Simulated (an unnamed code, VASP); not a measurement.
**One calculation of Ga3As3CO, two programs**

The input INCAR:

```
ALGO     = Normal         # electronic algorithm
DIPOL    = 0.5 0.5 0.320
EDIFF    = 1E-6           # SCF threshold, eV
ENCUT    = 520            # plane-wave cutoff, eV
GGA      = PE             # functional
GGA_COMPAT= F            
IDIPOL   = 3            
ISIF     = 2              # what is computed and relaxed
ISMEAR   = 0              # smearing method
IVDW     = 12             # dispersion correction
LASPH    = T              # aspherical terms in the spheres
LCHARG   = F              # write CHGCAR
LDIPOL   = T            
LREAL    = F              # projectors in reciprocal space
LWAVE    = F              # write WAVECAR
NBANDS   = 57             # bands
NELM     = 120            # most SCF steps
NELMDL   = -8           
PREC     = Accurate       # precision mode
SIGMA    = 0.05           # smearing width, eV
```

The input KPOINTS:

```
k-points
0
Gamma
  7 5 1
```

Contents of POSCAR:

```
Ga3As3CO
1.0
    4.0137031111      0.0000000000      0.0000000000
    0.0000000000      5.6762333751      0.0000000000
    0.0000000000      0.0000000000     23.3352699083
Ga As O C
3 3 1 1
Direct
    0.5000000000      0.5000000000      0.1714143447
    0.0000000000      0.0653835255      0.2680035048
    0.5000000000      0.4894639609      0.3228546357
    0.0000000000      0.2500000000      0.1714143447
    0.5000000000      0.8102208698      0.2504948966
    0.0000000000      0.2887573198      0.3593388866
    0.0000000000      0.6220906532      0.4836142866
    0.0000000000      0.6220906532      0.5328959107
```

Input for the unnamed code:

```yaml
crystal:
  lattice:
    - [4.0137031111, 0.0, 0.0]
    - [0.0, 5.6762333751, 0.0]
    - [0.0, 0.0, 23.3352699083]
  atoms:
    - { symbol: Ga, position: [0.5, 0.5, 0.1714143447] }
    - { symbol: As, position: [0.0, 0.25, 0.1714143447] }
    - { symbol: Ga, position: [0.0, 0.0653835255, 0.2680035048] }
    - { symbol: As, position: [0.5, 0.8102208698, 0.2504948966] }
    - { symbol: Ga, position: [0.5, 0.4894639609, 0.3228546357] }
    - { symbol: As, position: [0.0, 0.2887573198, 0.3593388866] }
    - { symbol: O, position: [0.0, 0.6220906532, 0.4836142866] }
    - { symbol: C, position: [0.0, 0.6220906532, 0.5328959107] }
basis:
  ecutwfc: 420
kpoints:
  mp_grid: { grid: [7, 5, 1] }
hamiltonian:
  xc: pbe
  pseudopotentials: { kind: paw, paw: { folder: soft_1 } }
  dispersion: d3bj
scf:
  occupations: { method: gaussian, width: 0.05 }
output:
  forces: true
  eigenvalues: true
efield:
  axis: 3
  dipole_correction: true
  ramp_width: 0.04
```

Alike in both runs: task single point; functional PBE; dispersion D3(BJ); k mesh 7 × 5 × 1; occupations gaussian, width 0.05 eV; no spin polarisation.

```csv
,VASP,unnamed code
version,VASP 6.6.1,unnamed code
potentials or method,"VASP PAW PBE potentials, release 64 (Ga_d, As_d, O, C)","scalar-relativistic, plane waves, PAW"
plane-wave cutoff (eV),520,420
valence electrons in the cell,94,94
```

|  | VASP | unnamed code | unnamed code less VASP |
| --- | --- | --- | --- |
| gap on the k mesh at the Fermi level (eV) | 0.40 | 0.41 | +0.003 |
| least direct gap on the mesh (eV) | 0.75 | 0.75 | +0.003 |
| rms of the force components (eV/Å) | 0.379 | 0.544 | +0.1653 |

Noted on VASP's run: the standard files for N, O and F lose accuracy on very short bonds.

Run times:

|  | unnamed code | VASP |
| --- | --- | --- |
| wall time | 17 s | not given |
| run on | 2 threads | 1 core |
| processor | Intel Xeon Platinum 8488C (Sapphire Rapids) | Intel Xeon 6975P-C (Granite Rapids) |
| launch command | `dft run input.yaml --threads 2 --pin off --max-ram 6144MiB --backend cpu --events-out ev --progress --plain --runs-dir out` | `mpirun -np 1 vasp_std > vasp.out` |

Each run was timed once on a host shared with other jobs, which can slow it. A run may also have computed things that aren't shown. The unnamed code was a development build. These times show the scale of the cost.
